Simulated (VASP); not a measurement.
# MoSeS in VASP: single point with PBEsol+D3(BJ)

Aim: the single point of MoSeS with PBEsol+D3(BJ).

All numbers are computed with VASP 6.6.1; they aren't measurements. Logs are shortened: lines on timing, memory, paths and dates and some standing lists are left out, and cuts for length are marked.

## 1. The cell of the first run

The cell holds a slab with vacuum, 3 atoms: a = 3.176 Å, b = 3.176 Å, c = 27.644 Å, α = 90.00°, β = 90.00°, γ = 120.00°.

## 2. Single point, PBEsol+D3(BJ)

INCAR reads:

```
SYSTEM = MoSeS
PREC = Accurate ; ENCUT = 400
EDIFF = 1E-6 ; ISMEAR = 0
SIGMA = 0.04 ; LREAL = .False.
LASPH = .True. ; NELM = 120
ALGO = Normal ; ISIF = 2
LWAVE = .False. ; LCHARG = .True.
LDIPOL = .True. ; IDIPOL = 3
DIPOL = 0.5 0.5 0.675 ; GGA = PS
IVDW = 12 ; LELF = .True.
LVHAR = .True. ; LVACPOTAV = .True.
NBANDS = 20 ; GGA_COMPAT = .False.
NELMDL = -8
```

KPOINTS reads:

```
regular mesh
0
Gamma
  12 12 1
  0 0 0
```

POSCAR reads:

```
MoSeS
1.0
    3.1756097454      0.0000000000      0.0000000000
   -1.5878048727      2.7501587121      0.0000000000
    0.0000000000      0.0000000000     27.6436807872
S Mo Se
1 1 1
Direct
    0.3333333333      0.6666666667      0.6168106084
    1.0000000000      0.0000000000      0.6734740283
    0.3333333333      0.6666666667      0.7351307234
```

Potentials or basis: VASP PAW PBE potentials, release 64 (S, Mo_sv, Se).

Run with:

```console
$ cat potpaw_PBE.64/S/POTCAR potpaw_PBE.64/Mo_sv/POTCAR potpaw_PBE.64/Se/POTCAR > POTCAR
$ mpirun -np 1 vasp_std > vasp.out
```

OUTCAR:

```text
SYSTEM = MoSeS
   PREC = Accurate
   ENCUT = 400
   EDIFF = 1E-6
   ISMEAR = 0
   LREAL = .False.
   LASPH = .True.
   NELM = 120
   ISIF = 2
   GGA = PS
   IVDW = 12
   NELMDL = -8
 IVDW          = 12

 ion  position               nearest neighbor table
   1  0.333  0.667  0.617-   2 2.41   2 2.41   2 2.41
   2  0.000  0.000  0.673-   1 2.41   1 2.41   1 2.41   3 2.50   3 2.50   3 2.50
   3  0.333  0.667  0.735-   2 2.50   2 2.50   2 2.50

  LATTYP: Found a hexagonal cell.
 ALAT       =     3.1756097454
 C/A-ratio  =     8.7049993556

  Lattice vectors:

 A1 = (   3.1756097454,   0.0000000000,   0.0000000000)
 A2 = (  -1.5878048727,   2.7501587121,   0.0000000000)
 A3 = (   0.0000000000,   0.0000000000,  27.6436807872)

Analysis of symmetry for initial positions (statically):
=====================================================================
 Subroutine PRICEL returns:
 Original cell was already a primitive cell.

 Routine SETGRP: Setting up the symmetry group for a
 hexagonal supercell.

 Subroutine GETGRP returns: Found  6 space group operations
 (whereof  6 operations were pure point group operations)
 out of a pool of 24 trial point group operations.

The static configuration has the point symmetry C_3v.

Analysis of symmetry for dynamics (positions and initial velocities):
=====================================================================
 Subroutine PRICEL returns:
 Original cell was already a primitive cell.

 Routine SETGRP: Setting up the symmetry group for a
 hexagonal supercell.

 Subroutine GETGRP returns: Found  6 space group operations
 (whereof  6 operations were pure point group operations)
 out of a pool of 24 trial point group operations.

The dynamic configuration has the point symmetry C_3v.

 Subroutine INISYM returns: Found  6 space group operations
 (whereof  6 operations are pure point group operations),
 and found     1 'primitive' translations

----------------------------------------------------------------------------------------

                                     Primitive cell

  volume of cell :     241.4242

  direct lattice vectors                    reciprocal lattice vectors
     3.175609745  0.000000000  0.000000000     0.314900155  0.181807689  0.000000000
    -1.587804873  2.750158712  0.000000000     0.000000000  0.363615378  0.000000000
     0.000000000  0.000000000 27.643680787     0.000000000  0.000000000  0.036174633

  length of vectors
     3.175609745  3.175609745 27.643680787     0.363615378  0.363615378  0.036174633

  position of ions in fractional coordinates (direct lattice)
     0.333333333  0.666666667  0.616810608
     0.000000000  0.000000000  0.673474028
     0.333333333  0.666666667  0.735130723

  ion indices of the primitive-cell ions
   primitive index   ion index
                 1           1
                 2           2
                 3           3

----------------------------------------------------------------------------------------

 KPOINTS: regular mesh

Automatic generation of k-mesh.
 Grid dimensions read from file:
 generate k-points for:   12   12    1

 Generating k-lattice:

  Cartesian coordinates                     Fractional coordinates (reciprocal lattice)
     0.026241680  0.015150641  0.000000000     0.083333333 -0.000000000  0.000000000
     0.000000000  0.030301282  0.000000000     0.000000000  0.083333333  0.000000000
     0.000000000  0.000000000  0.036174633     0.000000000  0.000000000  1.000000000

  Length of vectors
     0.030301282  0.030301282  0.036174633

  Shift w.r.t. Gamma in fractional coordinates (k-lattice)
     0.000000000  0.000000000  0.000000000

 Subroutine IBZKPT returns following result:
 ===========================================

 Found     19 irreducible k-points:

 Following reciprocal coordinates:
            Coordinates               Weight
  0.000000  0.000000  0.000000      1.000000
  0.083333  0.000000  0.000000      6.000000
  0.166667 -0.000000  0.000000      6.000000
  0.250000  0.000000  0.000000      6.000000
  0.333333 -0.000000  0.000000      6.000000
  0.416667  0.000000  0.000000      6.000000
[... 11 lines left out ...]
  0.333333  0.250000  0.000000     12.000000
  0.333333  0.333333  0.000000      2.000000
   k-points           NKPTS =     19   k-points in BZ     NKDIM =     19   number of bands    NBANDS=     20
   number of dos      NEDOS =    301   number of ions     NIONS =      3
   total plane-waves  NPLWV = 103680
   dimension x,y,z NGX =    24 NGY =   24 NGZ =  180
   dimension x,y,z NGXF=    48 NGYF=   48 NGZF=  360
   ions per type =               1   1   1
   NGX,Y,Z   is equivalent  to a cutoff of  12.56, 12.56, 10.82 a.u.
   NGXF,Y,Z  is equivalent  to a cutoff of  25.13, 25.13, 21.65 a.u.
 SYSTEM =  MoSeS
   PREC   = accura    normal or accurate (medium, high low for compatibility)
   ISTART =      0    job   : 0-new  1-cont  2-samecut
   ICHARG =      2    charge: 1-file 2-atom 10-const
   ISPIN  =      1    spin polarized calculation?
   LNONCOLLINEAR =      F non collinear calculations
   LSORBIT =      F    spin-orbit coupling
   LASPH  =      T    aspherical Exc in radial PAW
   ENCUT  =  400.0 eV  29.40 Ry    5.42 a.u.   5.18  5.18 45.08*2*pi/ulx,y,z
   NELM   =    120;   NELMIN=  2; NELMDL= -8     # of ELM steps
   EDIFF  = 0.1E-05   stopping-criterion for ELM
   LREAL  =      F    real-space projection
   EDIFFG = 0.1E-04   stopping-criterion for IOM
   NSW    =      0    number of steps for IOM
   IBRION =     -1    ionic relax: 0-MD 1-quasi-New 2-CG
   NFREE  =      0    steps in history (QN), initial steepest desc. (CG)
   ISIF   =      2    stress and relaxation
   ISYM   =      2    0-nonsym 1-usesym 2-fastsym
   POTIM  = 0.5000    time-step for ionic-motion
   TEBEG  =    0.0;   TEEND  =   0.0 temperature during run
   PSTRESS=    0.0 pullay stress
   NELECT =      26.0000    total number of electrons
   NUPDOWN=      -1.0000    fix difference up-down
   EMIN   =  10.00;   EMAX   =-10.00  energy-range for DOS
   EFERMI =   0.00;   METHOD = LEGACY
   ISMEAR =     0;   SIGMA  =   0.04  broadening in eV -4-tet -1-fermi 0-gaus
   EFERMI_NEDOS =   21; number of points for ismear=-14 and -15
   IALGO  =     38    algorithm
   IMIX   =      4    mixing-type and parameters
     AMIX     =   0.40;   BMIX     =  1.00
     AMIX_MAG =   1.60;   BMIX_MAG =  1.00
  volume/ion in A,a.u.               =      80.47       543.07
  Fermi-wavevector in a.u.,A,eV,Ry     =   0.778883  1.471876  8.254098  0.606659
  Thomas-Fermi vector in A             =   1.881872
   LORBIT       =      0    0 simple, 1 ext, 2 COOP (PROOUT), +10 PAW based schemes
   GGA     = PS    functional components
   LHFCALC =     F    Hartree Fock is set to
   AEXX    =    0.0000 exact exchange contribution
   IVDW    =    12    specifies the selected vdW correction
   LEPSILON=     F    determine dielectric tensor
   LRPA    =     F    only Hartree local field effects (RPA)
 non-spin polarized calculation
 Gauss-broadening in eV      SIGMA  =   0.04
  energy-cutoff  :      400.00
  volume of cell :      241.42
 maximum number of plane-waves:      4423
 NGX is ok and might be reduce to    24
   NGX = 11   NGY = 11   NGZ = 91

 number of electron      25.9999999 magnetization

 dipolmoment           0.000000      0.000000     -0.033047 electrons x Angstroem

 Free energy of the ion-electron system (eV)
  ---------------------------------------------------
  ext. energy  EPLUGINS =         0.00000000
  ---------------------------------------------------
  free energy    TOTEN  =       -22.46434504 eV

  energy without entropy =      -22.46434504  energy(sigma->0) =      -22.46434504

 E-fermi :  -2.4405     XC(G=0):  -2.9039

 val. band max:       -2.7827685025   @ k =   0.3333   0.3333   0.0000
 cond. band min:      -1.1159466831   @ k =   0.1667   0.1667   0.0000
 fundamental gap:      1.6668218194
 Fermi energy:        -2.4405265342

 k-point     1 :       0.0000    0.0000    0.0000
  band No.  band energies     occupation
      1     -63.4548      2.00000
      2     -37.6874      2.00000
      3     -37.4087      2.00000
      4     -37.4087      2.00000
      5     -17.2408      2.00000
      6     -15.8845      2.00000
[... 12 lines left out ...]
     19       2.7512      0.00000
     20       2.8073      0.00000

 k-point     2 :       0.0833    0.0000    0.0000
  band No.  band energies     occupation
      1     -63.4522      2.00000
      2     -37.6821      2.00000
      3     -37.4349      2.00000
      4     -37.4147      2.00000
      5     -17.1336      2.00000
      6     -15.8284      2.00000
[... 12 lines left out ...]
     19       2.9075      0.00000
     20       2.9601      0.00000

 k-point     3 :       0.1667   -0.0000    0.0000
  band No.  band energies     occupation
      1     -63.4450      2.00000
      2     -37.6676      2.00000
      3     -37.5062      2.00000
      4     -37.4309      2.00000
      5     -16.8264      2.00000
      6     -15.6683      2.00000
[... 12 lines left out ...]
     19       3.3244      0.00000
     20       3.3675      0.00000

 k-point     4 :       0.2500    0.0000    0.0000
  band No.  band energies     occupation
      1     -63.4353      2.00000
      2     -37.6477      2.00000
      3     -37.6026      2.00000
      4     -37.4531      2.00000
      5     -16.3647      2.00000
      6     -15.4296      2.00000
[... 12 lines left out ...]
     19       3.9616      0.00000
     20       4.0057      0.00000

 k-point     5 :       0.3333   -0.0000    0.0000
  band No.  band energies     occupation
      1     -63.4255      2.00000
      2     -37.6974      2.00000
      3     -37.6278      2.00000
      4     -37.4752      2.00000
      5     -15.8353      2.00000
      6     -15.1592      2.00000
[... 12 lines left out ...]
     19       4.6024      0.00000
     20       4.8437      0.00000

 k-point     6 :       0.4167    0.0000    0.0000
  band No.  band energies     occupation
      1     -63.4183      2.00000
      2     -37.7658      2.00000
      3     -37.6131      2.00000
      4     -37.4914      2.00000
      5     -15.3881      2.00000
      6     -14.9273      2.00000
[... 12 lines left out ...]
     19       4.6507      0.00000
     20       4.8458      0.00000

 k-point     7 :       0.5000    0.0000    0.0000
  band No.  band energies     occupation
      1     -63.4157      2.00000
      2     -37.7906      2.00000
      3     -37.6078      2.00000
      4     -37.4973      2.00000
      5     -15.2107      2.00000
      6     -14.8278      2.00000
[... 12 lines left out ...]
     19       4.8485      0.00000
     20       5.1119      0.00000
[... 162 lines left out ...]
 k-point    15 :       0.3333    0.1667    0.0000
  band No.  band energies     occupation
      1     -63.4157      2.00000
      2     -37.7429      2.00000
      3     -37.6078      2.00000
      4     -37.5469      2.00000
      5     -15.2350      2.00000
      6     -14.8254      2.00000
[... 12 lines left out ...]
     19       5.3262      0.00000
     20       5.8534      0.00000

 k-point    16 :       0.4167    0.1667    0.0000
  band No.  band energies     occupation
      1     -63.4134      2.00000
      2     -37.7593      2.00000
      3     -37.6031      2.00000
      4     -37.5573      2.00000
      5     -15.0811      2.00000
      6     -14.7315      2.00000
[... 12 lines left out ...]
     19       5.8638      0.00000
     20       6.2910      0.00000

 k-point    17 :       0.2500    0.2500    0.0000
  band No.  band energies     occupation
      1     -63.4157      2.00000
      2     -37.7203      2.00000
      3     -37.6078      2.00000
      4     -37.5700      2.00000
      5     -15.2432      2.00000
      6     -14.8243      2.00000
[... 12 lines left out ...]
     19       5.2794      0.00000
     20       5.6873      0.00000

 k-point    18 :       0.3333    0.2500    0.0000
  band No.  band energies     occupation
      1     -63.4121      2.00000
      2     -37.7248      2.00000
      3     -37.6084      2.00000
      4     -37.6005      2.00000
      5     -15.0058      2.00000
      6     -14.6736      2.00000
[... 12 lines left out ...]
     19       5.1572      0.00000
     20       6.2454      0.00000

 k-point    19 :       0.3333    0.3333    0.0000
  band No.  band energies     occupation
      1     -63.4108      2.00000
      2     -37.6953      2.00000
      3     -37.6537      2.00000
      4     -37.5978      2.00000
      5     -14.9218      2.00000
      6     -14.6122      2.00000
[... 12 lines left out ...]
     19       4.3278      0.00000
     20       6.6128      0.00000

------------------------ aborting loop because EDIFF is reached ----------------------------------------

 Edisp (eV)   -0.80901

 E8    (eV) :    -0.5419

  FORCE on cell =-STRESS in cart. coord.  units (eV):
  Direction    XX          YY          ZZ          XY          YZ          ZX
  --------------------------------------------------------------------------------------
  -------------------------------------------------------------------------------------
  Total      -0.39284    -0.39284    -1.04120     0.00000    -0.00000     0.00000
  in kB      -2.60706    -2.60706    -6.90976     0.00000    -0.00000     0.00000
  external pressure =       -4.04 kB  Pullay stress =        0.00 kB

 VOLUME and BASIS-vectors are now :
 -----------------------------------------------------------------------------
  energy-cutoff  :      400.00
  volume of cell :      241.42
      direct lattice vectors                 reciprocal lattice vectors
     3.175609745  0.000000000  0.000000000     0.314900155  0.181807689  0.000000000
    -1.587804873  2.750158712  0.000000000     0.000000000  0.363615378  0.000000000
     0.000000000  0.000000000 27.643680787     0.000000000  0.000000000  0.036174633

 POSITION                                       TOTAL-FORCE (eV/Angst)
 -----------------------------------------------------------------------------------
     -0.00000      1.83344     17.05092        -0.000000     -0.000000      0.578696
      0.00000      0.00000     18.61730         0.000000      0.000000     -0.568310
     -0.00000      1.83344     20.32172        -0.000000     -0.000000     -0.010386
 -----------------------------------------------------------------------------------
    total drift:                                0.000000     -0.000000      0.000051

  FREE ENERGIE OF THE ION-ELECTRON SYSTEM (eV)
  ---------------------------------------------------
  free  energy   TOTEN  =       -23.2733528777 eV

  energy  without entropy=      -23.2733528777  energy(sigma->0) =      -23.27335288

 vacuum level on the upper side and lower side of the slab         2.473         3.157
```

Wall time 2.6 min (1 thread of Intel Xeon 8481C, shared host); peak memory 0.32 GiB.

What came out:

```yaml
Free_energy: -23.2734 eV
Largest_force: 0.579 eV/Å
Band_gap_on_the_k_mesh: 1.67 eV (least direct gap 1.82 eV)
Dispersion_energy_per_atom: -0.270 eV
```

Forces on the atoms (eV/Å):
```
S    0.000  0.000  0.579
Mo   0.000  0.000 -0.568
Se   0.000  0.000 -0.010
```

Levels at points of the mesh, in eV from the valence-band top:
```tsv
k point	band 11	band 12	band 13	band 14	band 15	band 16
(0.00, 0.00, 0.00)	-1.08	-1.08	-0.30	2.92	2.92	3.37
(0.50, 0.00, 0.00)	-2.07	-0.71	-0.59	2.33	2.67	3.76
```

Caveat: the PAW data sets were made with another functional, which shifts forces and pressure a little.
